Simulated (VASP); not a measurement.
## Ni: single point with PBE

Ni:

```
Ni
1.0
     0.00000    1.76725    1.76725
     1.76725    0.00000    1.76725
     1.76725    1.76725    0.00000
Ni
1
Direct
  0.00000 0.00000 0.00000
```

```
Program             : VASP 6.6.1
Task                : single point
Functional          : PBE
Potentials or basis : VASP PAW PBE potentials, release 64 (Ni)
Cutoff              : 600 eV
k mesh              : 13 × 13 × 13
Occupations         : fermi-dirac, width 0.1 eV
Spin                : collinear spin, ferromagnetic start
Starting moments    : [0.95] μB
Fixed moment        : 0.95 μB
```

```yaml
Pressure: 0.2 GPa
Net_moment: 0.95 μB per cell
Site_moments: Ni +0.95 μB
Valence_electrons_inside_the_program's_atomic_spheres: Ni 9.28
```

Wall time 55 s on 1 thread of Intel Xeon 8481C, on a shared host, peak memory 0.15 GiB.

Caveat: the total moment is fixed, so each spin has its own Fermi level and the state may be an excited one.
